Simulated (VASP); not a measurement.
Input of a VASP 6.6.1 run:

The input INCAR:

```
SYSTEM = LiBe16
ALGO = Normal ; EDIFF = 1E-7
ENCUT = 520 ; GGA = PE
ISIF = 2 ; ISMEAR = 0
LASPH = .True. ; LCHARG = .True.
LELF = .True. ; LREAL = Auto
LVHAR = .True. ; LWAVE = .False.
NBANDS = 32 ; NELM = 100
PREC = Accurate ; SIGMA = 0.1
```

The input KPOINTS:

```
k-points
0
Gamma
  4 4 3
  0 0 0
```

POSCAR

```
LiBe16
1.0
   -2.2900000000     -3.9663960000      0.0000000000
    3.4350000000     -1.9831980000      0.0000000000
    0.0000000000      0.0000000000      7.1768600000
Be Li
16 1
Direct
    0.7463960076      0.4986768144      0.0175236803
    0.5028327267      0.3383985281      0.2593834908
    0.7557512986      0.4899541408      0.4985901913
    0.5690572394      0.2657155977      0.7384216774
    0.5389287557      0.0271274674      0.0009055492
    0.2567689944      0.8479796207      0.2188760823
    0.5029617709     -0.0248318908      0.4819075473
    0.2075643477      1.0244391139      0.6996678213
    0.2292442804      0.3893375261      0.0339224954
    0.0009876262      0.3541157683      0.2679635662
    0.2547332657      0.4654547826      0.5230404383
   -0.0107673718      0.4124825964      0.7786119556
    0.0064996621     -0.0672505891     -0.0352166546
    0.7568200142      0.8395385247      0.2374174778
   -0.0003463608     -0.0295584181      0.4614476247
    0.7840060733      0.8367149659      0.7166315074
    0.3915689489      0.6651274797      0.8244131835
```

Potentials or basis: VASP PAW PBE potentials, release 64 (Be, Li_sv).

The run is started by

```bash
$ cat potpaw_PBE.64/Be/POTCAR potpaw_PBE.64/Li_sv/POTCAR > POTCAR
$ mpirun -np 1 vasp_std > vasp.out
```

Estimate the band gap on the k mesh.

zero (an odd number of electrons rules out a gap without spin polarisation).

What does it give for the largest force?

0.307 eV/Å.

Forces in eV/Å, atoms in the order of the input:
```
Be   0.049  0.073 -0.030
Be  -0.063  0.033  0.056
Be  -0.016  0.034  0.028
Be  -0.106 -0.031  0.054
Be  -0.059  0.098  0.064
Be  -0.067  0.042  0.082
Be  -0.041  0.010  0.055
Be   0.182 -0.042 -0.004
Be   0.149 -0.166 -0.048
Be  -0.069  0.049 -0.078
Be  -0.007  0.054 -0.018
Be   0.064  0.013  0.027
Be   0.041 -0.082  0.054
Be  -0.050  0.009  0.047
Be  -0.006  0.018  0.004
Be  -0.036 -0.102  0.008
Li   0.036 -0.011 -0.304
```

Caveat: the k points lie up to 0.40 Å⁻¹ apart, too coarse for converged energies and pressures of a metal.

The PBE single point behind this (17 atoms in its input) took 94 s (wall time) on one MPI rank of Intel Xeon 6975P-C (Granite Rapids). The host was shared, so the time is rough.
